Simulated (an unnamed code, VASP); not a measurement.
**CsO in VASP and in the unnamed code**

File INCAR:

```
PREC     = Accurate       # precision mode
ENCUT    = 520            # plane-wave cutoff, eV
EDIFF    = 1E-7           # SCF threshold, eV
ISMEAR   = 0              # smearing method
SIGMA    = 0.05           # smearing width, eV
LREAL    = False          # projectors in reciprocal space
LASPH    = True           # aspherical terms in the spheres
NELM     = 80             # most SCF steps
ALGO     = Normal         # electronic algorithm
ISIF     = 2              # what is computed and relaxed
LWAVE    = False          # write WAVECAR
LCHARG   = False          # write CHGCAR
GGA      = CA             # functional
NBANDS   = 23             # bands
```

KPOINTS

```
Automatic mesh
0
Gamma
  8 8 8
```

Contents of POSCAR:

```
CsO
1.0
   -2.0529500000      3.0542500000      3.8524625000
    2.0529500000     -3.0542500000      3.8524625000
    2.0529500000      3.0542500000     -3.8524625000
Cs O
2 2
Direct
    0.2500000000      0.2500000000      0.0000000000
    0.7500000000      0.7500000000      0.0000000000
    0.6200000000      0.0000000000      0.6200000000
    0.3800000000      0.0000000000      0.3800000000
```

Input for the unnamed code:

```yaml
crystal:
  lattice:
    - [-2.05295, 3.05425, 3.8524625]
    - [2.05295, -3.05425, 3.8524625]
    - [2.05295, 3.05425, -3.8524625]
  atoms:
    - { symbol: Cs, position: [0.25, 0.25, 0.0] }
    - { symbol: Cs, position: [0.75, 0.75, 0.0] }
    - { symbol: O, position: [0.62, 0.0, 0.62] }
    - { symbol: O, position: [0.38, 0.0, 0.38] }
basis:
  ecutwfc: 420
kpoints:
  mp_grid: { grid: [8, 8, 8] }
hamiltonian:
  xc: lda
scf:
  occupations: { method: gaussian, width: 0.05 }
output:
  forces: true
  stress: true
  eigenvalues: true
  write_density: true
  write_potential: true
  elf: true
  volumetric_format: npy
```

Change from the starting cell: strain -0.050 along x and y, +0.025 along z, atoms carried along.

Alike in both runs: task single point; functional LDA; k mesh 8 × 8 × 8; occupations gaussian, width 0.05 eV; no spin polarisation.

|  | VASP | unnamed code |
| --- | --- | --- |
| version | VASP 6.6.1 | unnamed code |
| potentials or method | VASP PAW LDA potentials, release 64 (Cs_sv, O) | scalar-relativistic, plane waves, PAW |
| plane-wave cutoff (eV) | 520 | 420 |
| valence electrons in the cell | 30 | 30 |

```csv
,VASP,unnamed code,unnamed code less VASP
gap on the k mesh at the Fermi level (eV),1.59,1.62,+0.032
least direct gap on the mesh (eV),1.79,1.78,-0.011
pressure (GPa),-0.7,-1.2,-0.53
"traceless stress, the component that is largest in VASP (GPa)",-2.31,-2.07,+0.239
rms of the force components (eV/Å),0.115,0.083,-0.0322
```

LDA's correlation is that of Perdew and Zunger in VASP and of Perdew and Wang (1992) in the unnamed code. Atom by atom the forces differ by 0.133 eV/Å (rms over components). One of these differences is far larger than is usual between the two programs; its cause wasn't traced.

Neither program's run includes spin-orbit coupling.

Time and hardware:

- unnamed code: 12 s of wall time on 1 thread of an Arm Neoverse V2, started by `dft run input.yaml --threads 1 --pin off --max-ram 2560MiB --backend cpu --events-out ev --progress --plain --runs-dir out`.

Each run was timed once on a shared host, so it is rough. A time includes anything else that the run computed. The unnamed code was a development build. These times show the scale of the cost.
